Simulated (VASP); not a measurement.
NiTeCS, 4 atoms in the cell. The cell holds a slab with vacuum, 4 atoms: a = 3.464 Å, b = 3.464 Å, c = 18.171 Å, α = 90.00°, β = 90.00°, γ = 120.00°. 

| Quantity | Value |
| --- | --- |
| Program | VASP 6.6.1 |
| Task | single point |
| Functional | PBE |
| Dispersion | D3(BJ) |
| Potentials or basis | VASP PAW PBE potentials, release 64 (Ni, S, Te, C) |
| Cutoff | 520 eV |
| k mesh | 9 × 9 × 1 |
| Occupations | gaussian, width 0.1 eV |
| Spin | collinear spin |
| Starting moments | [0.0, 0.0, 0.0, 2.0] μB |
| Dipole correction | yes |
| Further INCAR settings | ALGO = Normal; EDIFF = 1e-06; NBANDS = 25 |

Potentials or basis: VASP PAW PBE potentials, release 64 (Ni, S, Te, C).

The run is started by

```console
$ cat potpaw_PBE.64/Ni/POTCAR potpaw_PBE.64/S/POTCAR potpaw_PBE.64/Te/POTCAR potpaw_PBE.64/C/POTCAR > POTCAR
$ mpirun -np 1 vasp_std > vasp.out
```

Hardware: 1 thread of Intel(R) Xeon(R) Platinum 8488C (Sapphire Rapids) (shared host).

**Question.** How long does it take, and how much memory?

**Answer.** Run time: 10 min on 1 thread of Intel(R) Xeon(R) Platinum 8488C (Sapphire Rapids) (shared host), peak memory 0.63 GiB. Counts: scf iterations 28, k points 41.
